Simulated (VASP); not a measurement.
# GaAs (I-4m2) in VASP: single point with PBE

Aim: the single point of GaAs with PBE.

Program: VASP 6.6.1. These are calculated values, not measurements. Logs are shortened: lines on timing, memory, paths and dates and some standing lists are left out, and cuts for length are marked.

**1. The cell of the first run**

Symmetry: I-4m2, No. 119, tetragonal system. The conventional cell has a = 4.007 Å, b = 4.007 Å, c = 5.489 Å, α = 90.00°, β = 90.00°, γ = 90.00°. Within 3.2 Å of Ga (site symmetry -4m2) lie 4 As at 2.43 Å. As (site symmetry -4m2) has 4 Ga at 2.43 Å within 3.2 Å.

**2. Single point, PBE (uniaxial z strain -3.1%)**

INCAR reads:

```
SYSTEM = GaAs
PREC = Accurate ; ENCUT = 510
EDIFF = 1E-6 ; ISMEAR = -1
SIGMA = 0.02 ; LREAL = .FALSE.
LASPH = .TRUE. ; NELM = 120
ALGO = Normal ; ISIF = 2
LWAVE = .FALSE. ; LCHARG = .FALSE.
GGA = PE ; NBANDS = 21
GGA_COMPAT = .FALSE.
```

KPOINTS reads:

```
regular mesh
0
G
  8 8 8
  0 0 0
```

POSCAR reads:

```
GaAs
1.0
    0.0000000000      2.8330850947      2.7446928398
    2.8330850947      0.0000000000      2.7446928398
    2.8330850947      2.8330850947      0.0000000000
Ga As
1 1
Direct
    0.0000000000      0.0000000000      0.0000000000
    0.2500000000      0.2500000000      0.2500000000
```

Potentials or basis: VASP PAW PBE potentials, release 64 (Ga_d, As_d).

On the command line:

```
cat potpaw_PBE.64/Ga_d/POTCAR potpaw_PBE.64/As_d/POTCAR > POTCAR
mpirun -np 1 vasp_std > vasp.out
```

OUTCAR:

```text
SYSTEM = GaAs
   PREC = Accurate
   ENCUT = 510
   EDIFF = 1E-6
   ISMEAR = -1
   LREAL = .FALSE.
   LASPH = .TRUE.
   NELM = 120
   ISIF = 2
   GGA = PE

 ion  position               nearest neighbor table
   1  0.000  0.000  0.000-   2 2.43   2 2.43   2 2.43   2 2.43
   2  0.250  0.250  0.250-   1 2.43   1 2.43   1 2.43   1 2.43

  LATTYP: Found a body centered tetragonal cell.
 ALAT       =     4.0065873643
 C/A-ratio  =     1.3700900993

  Lattice vectors:

 A1 = (   0.0000000000,  -2.8330850947,  -2.7446928398)
 A2 = (   0.0000000000,   2.8330850947,  -2.7446928398)
 A3 = (   2.8330850947,   0.0000000000,   2.7446928398)

Analysis of symmetry for initial positions (statically):
=====================================================================
 Subroutine PRICEL returns:
 Original cell was already a primitive cell.

 Routine SETGRP: Setting up the symmetry group for a
 body centered tetragonal supercell.

 Subroutine GETGRP returns: Found  8 space group operations
 (whereof  8 operations were pure point group operations)
 out of a pool of 16 trial point group operations.

The static configuration has the point symmetry D_2d.

Analysis of symmetry for dynamics (positions and initial velocities):
=====================================================================
 Subroutine PRICEL returns:
 Original cell was already a primitive cell.

 Routine SETGRP: Setting up the symmetry group for a
 body centered tetragonal supercell.

 Subroutine GETGRP returns: Found  8 space group operations
 (whereof  8 operations were pure point group operations)
 out of a pool of 16 trial point group operations.

The dynamic configuration has the point symmetry D_2d.

 Subroutine INISYM returns: Found  8 space group operations
 (whereof  8 operations are pure point group operations),
 and found     1 'primitive' translations

----------------------------------------------------------------------------------------

                                     Primitive cell

  volume of cell :      44.0598

  direct lattice vectors                    reciprocal lattice vectors
     0.000000000  2.833085095  2.744692840    -0.176486051  0.176486051  0.182169747
     2.833085095  0.000000000  2.744692840     0.176486051 -0.176486051  0.182169747
     2.833085095  2.833085095  0.000000000     0.176486051  0.176486051 -0.182169747

  length of vectors
     3.944579818  3.944579818  4.006587364     0.308999141  0.308999141  0.308999141

  position of ions in fractional coordinates (direct lattice)
     0.000000000  0.000000000  0.000000000
     0.250000000  0.250000000  0.250000000

  ion indices of the primitive-cell ions
   primitive index   ion index
                 1           1
                 2           2

----------------------------------------------------------------------------------------

 KPOINTS: regular mesh

Automatic generation of k-mesh.
 Grid dimensions read from file:
 generate k-points for:    8    8    8

 Generating k-lattice:

  Cartesian coordinates                     Fractional coordinates (reciprocal lattice)
    -0.022060756  0.022060756  0.022771218     0.125000000  0.000000000  0.000000000
     0.022060756 -0.022060756  0.022771218     0.000000000  0.125000000  0.000000000
     0.022060756  0.022060756 -0.022771218     0.000000000  0.000000000  0.125000000

  Length of vectors
     0.038624893  0.038624893  0.038624893

  Shift w.r.t. Gamma in fractional coordinates (k-lattice)
     0.000000000  0.000000000  0.000000000

 Subroutine IBZKPT returns following result:
 ===========================================

 Found     59 irreducible k-points:

 Following reciprocal coordinates:
            Coordinates               Weight
  0.000000  0.000000  0.000000      1.000000
  0.125000  0.000000  0.000000      8.000000
  0.250000  0.000000  0.000000      8.000000
  0.375000  0.000000  0.000000      8.000000
  0.500000  0.000000  0.000000      4.000000
  0.125000  0.125000  0.000000      2.000000
[... 16 lines left out ...]
  0.250000  0.000000  0.125000     16.000000
  0.375000  0.000000  0.125000     16.000000
 [... further k-points ...]
   k-points           NKPTS =     59   k-points in BZ     NKDIM =     59   number of bands    NBANDS=     21
   number of dos      NEDOS =    301   number of ions     NIONS =      2
   total plane-waves  NPLWV =  27000
   dimension x,y,z NGX =    30 NGY =   30 NGZ =   30
   dimension x,y,z NGXF=    60 NGYF=   60 NGZF=   60
   ions per type =               1   1
   NGX,Y,Z   is equivalent  to a cutoff of  12.64, 12.64, 12.45 a.u.
   NGXF,Y,Z  is equivalent  to a cutoff of  25.29, 25.29, 24.90 a.u.
 SYSTEM =  GaAs
   PREC   = accura    normal or accurate (medium, high low for compatibility)
   ISTART =      0    job   : 0-new  1-cont  2-samecut
   ICHARG =      2    charge: 1-file 2-atom 10-const
   ISPIN  =      1    spin polarized calculation?
   LNONCOLLINEAR =      F non collinear calculations
   LSORBIT =      F    spin-orbit coupling
   LASPH  =      T    aspherical Exc in radial PAW
   ENCUT  =  510.0 eV  37.48 Ry    6.12 a.u.   7.26  7.26  7.38*2*pi/ulx,y,z
   NELM   =    120;   NELMIN=  2; NELMDL= -5     # of ELM steps
   EDIFF  = 0.1E-05   stopping-criterion for ELM
   LREAL  =      F    real-space projection
[... 7 lines left out ...]
   TEBEG  =    0.0;   TEEND  =   0.0 temperature during run
   PSTRESS=    0.0 pullay stress
   NELECT =      28.0000    total number of electrons
   NUPDOWN=      -1.0000    fix difference up-down
   EMIN   =  10.00;   EMAX   =-10.00  energy-range for DOS
   EFERMI =   0.00;   METHOD = LEGACY
   ISMEAR =    -1;   SIGMA  =   0.02  broadening in eV -4-tet -1-fermi 0-gaus
   EFERMI_NEDOS =   21; number of points for ismear=-14 and -15
   IALGO  =     38    algorithm
   IMIX   =      4    mixing-type and parameters
     AMIX     =   0.40;   BMIX     =  1.00
     AMIX_MAG =   1.60;   BMIX_MAG =  1.00
  volume/ion in A,a.u.               =      22.03       148.67
  Fermi-wavevector in a.u.,A,eV,Ry     =   1.407494  2.659778 26.953672  1.981039
  Thomas-Fermi vector in A             =   2.529747
   LORBIT       =      0    0 simple, 1 ext, 2 COOP (PROOUT), +10 PAW based schemes
   GGA     = PE    functional components
   LHFCALC =     F    Hartree Fock is set to
   AEXX    =    0.0000 exact exchange contribution
   IVDW    =     0    specifies the selected vdW correction
   LEPSILON=     F    determine dielectric tensor
   LRPA    =     F    only Hartree local field effects (RPA)
 non-spin polarized calculation
  energy-cutoff  :      510.00
  volume of cell :       44.06
 maximum number of plane-waves:      1187
 NGX is ok and might be reduce to    30

 number of electron      28.0000011 magnetization

 Free energy of the ion-electron system (eV)
  ---------------------------------------------------
  ext. energy  EPLUGINS =         0.00000000
  ---------------------------------------------------
  free energy    TOTEN  =        -8.22573867 eV

  energy without entropy =       -8.22573867  energy(sigma->0) =       -8.22573867

 E-fermi :   3.7586     XC(G=0): -10.0398

 val. band max:        3.4674381437   @ k =   0.0000   0.0000   0.0000
 cond. band min:       4.0507210190   @ k =   0.0000   0.0000   0.0000
 fundamental gap:      0.5832828753
 Fermi energy:         3.7585977323

 k-point     1 :       0.0000    0.0000    0.0000
  band No.  band energies     occupation
      1     -31.8069      2.00000
      2     -31.8040      2.00000
      3     -31.8040      2.00000
      4     -31.7955      2.00000
      5     -31.7920      2.00000
      6     -11.4999      2.00000
[... 13 lines left out ...]
     20      13.2986      0.00000
     21      13.8899      0.00000

 k-point     2 :       0.1250    0.0000    0.0000
  band No.  band energies     occupation
      1     -31.8069      2.00000
      2     -31.8039      2.00000
      3     -31.8038      2.00000
      4     -31.7955      2.00000
      5     -31.7920      2.00000
      6     -11.5132      2.00000
[... 13 lines left out ...]
     20      12.4902      0.00000
     21      12.8863      0.00000

 k-point     3 :       0.2500    0.0000    0.0000
  band No.  band energies     occupation
      1     -31.8067      2.00000
      2     -31.8036      2.00000
      3     -31.8034      2.00000
      4     -31.7953      2.00000
      5     -31.7919      2.00000
      6     -11.5459      2.00000
[... 13 lines left out ...]
     20      12.3933      0.00000
     21      12.6778      0.00000

 k-point     4 :       0.3750    0.0000    0.0000
  band No.  band energies     occupation
      1     -31.8065      2.00000
      2     -31.8034      2.00000
      3     -31.8031      2.00000
      4     -31.7952      2.00000
      5     -31.7919      2.00000
      6     -11.5750      2.00000
[... 13 lines left out ...]
     20      13.6485      0.00000
     21      13.7497      0.00000

 k-point     5 :       0.5000    0.0000    0.0000
  band No.  band energies     occupation
      1     -31.8064      2.00000
      2     -31.8033      2.00000
      3     -31.8029      2.00000
      4     -31.7951      2.00000
      5     -31.7919      2.00000
      6     -11.5862      2.00000
[... 13 lines left out ...]
     20      15.2422      0.00000
     21      15.5692      0.00000
[... 382 lines left out ...]
     20      16.9123      0.00000
     21      16.9155      0.00000

 k-point    22 :       0.1250    0.0000    0.1250
  band No.  band energies     occupation
      1     -31.8067      2.00000
      2     -31.8041      2.00000
      3     -31.8036      2.00000
      4     -31.7955      2.00000
      5     -31.7919      2.00000
      6     -11.5233      2.00000
[... 13 lines left out ...]
     20      12.3051      0.00000
     21      13.9573      0.00000

 k-point    23 :       0.2500    0.0000    0.1250
  band No.  band energies     occupation
      1     -31.8064      2.00000
      2     -31.8041      2.00000
      3     -31.8033      2.00000
      4     -31.7955      2.00000
      5     -31.7918      2.00000
      6     -11.5483      2.00000
[... 13 lines left out ...]
     20      13.4579      0.00000
     21      13.8093      0.00000

 k-point    24 :       0.3750    0.0000    0.1250
  band No.  band energies     occupation
      1     -31.8063      2.00000
      2     -31.8038      2.00000
      3     -31.8030      2.00000
      4     -31.7953      2.00000
      5     -31.7918      2.00000
      6     -11.5741      2.00000
[... 13 lines left out ...]
     20      13.6161      0.00000
     21      14.5174      0.00000

 [... further k-points ...]

------------------------ aborting loop because EDIFF is reached ----------------------------------------

  FORCE on cell =-STRESS in cart. coord.  units (eV):
  Direction    XX          YY          ZZ          XY          YZ          ZX
  --------------------------------------------------------------------------------------
  -------------------------------------------------------------------------------------
  Total        1.2715997      1.2715997      1.7553970      0.0000000     -0.0000000     -0.0000000
  in kB       46.2400197     46.2400197     63.8326627      0.0000000     -0.0000000     -0.0000000
  external PRESSURE =      52.1042340 kB  Pullay stress =       0.0000000 kB

 VOLUME and BASIS-vectors are now :
 -----------------------------------------------------------------------------
  energy-cutoff  :      510.00
  volume of cell :       44.06
      direct lattice vectors                 reciprocal lattice vectors
     0.000000000  2.833085095  2.744692840    -0.176486051  0.176486051  0.182169747
     2.833085095  0.000000000  2.744692840     0.176486051 -0.176486051  0.182169747
     2.833085095  2.833085095  0.000000000     0.176486051  0.176486051 -0.182169747

 POSITION                                       TOTAL-FORCE (eV/Angst)
 -----------------------------------------------------------------------------------
      0.00000      0.00000      0.00000        -0.000000     -0.000000      0.000000
      1.41654      1.41654      1.37235         0.000000      0.000000      0.000000
 -----------------------------------------------------------------------------------
    total drift:                                0.000001      0.000001     -0.000004

  FREE ENERGIE OF THE ION-ELECTRON SYSTEM (eV)
  ---------------------------------------------------
  free  energy   TOTEN  =        -8.2257386670 eV

  energy  without entropy=       -8.2257386658  energy(sigma->0) =       -8.22573867
```

It took 70 s on 1 thread of Intel Xeon Platinum 8375C at 2.90GHz (Ice Lake), shared host; peak memory 0.2 GiB.

Results:

```
Free energy            : -8.2257 eV
Pressure               : 5.2 GPa
Band gap on the k mesh : 0.58 eV
```

Caveat: the cell differs from its parent crystal (uniaxial z strain -3.1%); the cell stands under pressure; semilocal functionals underestimate gaps, and a narrow one can read as zero. A k mesh can miss the band edges.
